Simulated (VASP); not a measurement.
The system is BeTe.

```
Be Te
1.0
     0.05230    2.82435    2.82435
     2.82435    0.05230    2.82435
     2.82435    2.82435    0.05230
Be Te
1 1
Direct
  0.00109 0.00109 0.00109
  0.24891 0.24891 0.24891
```

This cell differs from its parent crystal: epitaxial 111 strain -2.0%.

Base run:

```yaml
Program: VASP 6.6.1
Functional: r2SCAN
Potentials_or_basis: VASP PAW PBE potentials, release 64 (Be, Te)
Cutoff: 520 eV
k_mesh: 8 × 8 × 8
Occupations: gaussian, width 0.01 eV
Spin: no spin polarisation
```

Its results: band gap on the k mesh 2.18 eV (least direct gap 3.65 eV); pressure 2.3 GPa.

Problem. The run is repeated on the same cell with these changes: functional from r2SCAN to PBE; k mesh from 8 × 8 × 8 to 4 × 4 × 4. What comes out?

Solution. Band gap on the k mesh 1.81 eV (least direct gap 3.23 eV); pressure 2.9 GPa.

Several settings changed at once.

Caveats: some runs use coarse meshes; spin-orbit coupling is left out, which moves the levels of the heavy elements; the PAW data sets were made with another functional, which shifts forces and pressure a little (at least some runs).

A k mesh can miss the band edges.

Wall times with 2 atoms in the input: PBE single point, 8.7 s; r2SCAN single point, 60 s. They ran on one MPI rank of Intel Xeon Platinum 8559C (Emerald Rapids). Launch command: `mpirun -np 1 vasp_std > vasp.out`. This isn't a like-for-like benchmark. The hosts were shared with other jobs.
